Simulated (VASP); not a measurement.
**Al16CN16 (a cell with a defect): single point with HSE06**

Al16CN16 (a cell with a defect):

```xyz
33
Lattice="6.2595 0.0000 0.0000 -3.1298 5.4209 0.0000 0.0000 0.0000 10.0348" Properties=species:S:1:pos:R:3 pbc="T T T"
Al    1.5437    0.9564    2.5436
Al    0.0573    1.8140    5.0682
Al    1.6309    0.9046    7.5932
Al    0.0504    1.8178   10.0537
Al   -0.1720    3.6452    2.6164
Al   -1.5017    4.5585    5.0866
Al    0.0559    3.6039    7.5449
Al   -1.4840    4.5159   10.0840
Al    4.6158    1.0967    2.6165
Al    3.1605    1.7919    5.0866
Al    4.7655    0.9185    7.5458
Al    3.2065    1.7978   10.0838
Al    3.1909    3.6188    2.7050
Al    1.6207    4.5256    5.0782
Al    3.2398    3.5895    7.4993
Al    1.6987    4.4778    9.8017
N     1.5925    0.9275    4.4466
N    -0.0444    1.8726    1.9487
N     1.6188    0.9126    9.4899
N     0.0847    1.7967    6.9435
N     0.0414    3.6354    4.4687
N    -1.6782    4.5624    1.9772
N     0.0542    3.5989    9.4136
N    -1.4654    4.5353    6.9470
N     4.7316    0.9179    4.4688
N     3.0695    1.9432    1.9761
N     4.7698    0.9214    9.4148
N     3.1981    1.7699    6.9467
N     3.1924    3.6180    4.5650
N     0.7087    5.0523    1.7184
N     3.2825    3.5652    9.3474
N     1.6487    4.5081    6.9699
C    -1.2876   -1.0259    1.6823
```

```
Program             : VASP 6.6.1
Task                : single point
Functional          : HSE06
Potentials or basis : VASP PAW PBE potentials, release 64 (Al, N, C)
Cutoff              : 520 eV
k mesh              : 1 × 1 × 1, shifted
Occupations         : fermi-dirac, width 0.01 eV
Spin                : no spin polarisation
```

The pressure is 0.7 GPa, the largest force is 0.476 eV/Å and the band gap on the k mesh is 2.25 eV.

Forces on the atoms (eV/Å):
```
Al   0.050 -0.027 -0.019
Al   0.015 -0.004  0.044
Al   0.004 -0.003  0.020
Al  -0.011  0.005 -0.003
Al  -0.061  0.093 -0.048
Al   0.002 -0.005  0.048
Al  -0.004  0.011  0.045
Al  -0.016 -0.011  0.020
Al  -0.106  0.003 -0.051
Al   0.006  0.002  0.050
Al  -0.014  0.001  0.040
Al   0.000  0.018  0.023
Al   0.093 -0.052 -0.083
Al   0.002  0.003  0.074
Al  -0.006  0.001  0.073
Al  -0.006  0.003  0.068
N   -0.009  0.003  0.018
N   -0.032  0.016  0.035
N   -0.009  0.004 -0.040
N   -0.007  0.007 -0.030
N   -0.039  0.001 -0.045
N    0.014 -0.066  0.084
N    0.026  0.002 -0.053
N   -0.001 -0.029 -0.051
N   -0.015  0.029 -0.049
N    0.064  0.017  0.083
N    0.006 -0.016 -0.057
N    0.024  0.015 -0.050
N   -0.026  0.014 -0.111
N    0.394 -0.225  0.143
N   -0.059  0.032 -0.061
N    0.002 -0.003 -0.049
C   -0.278  0.161 -0.067
```

Stress tensor (GPa, compression positive):
```
 1.17 -4.75 -0.99
-4.75 -4.31  0.62
-0.99  0.62  5.35
```

Levels at points of the mesh, in eV from the valence-band top:
```csv
k point,band 63,band 64,band 65,band 66,band 67,band 68,band 69,band 70
"(0.25, 0.25, 0.25)",-2.96,-2.76,-2.47,0.00,2.25,4.28,4.91,5.20
```

Run time: 9.3 min on 1 thread of Intel Xeon 8259CL, on a shared host, peak memory 0.61 GiB.

Caveat: the PAW data sets were made with another functional, which shifts forces and pressure a little.
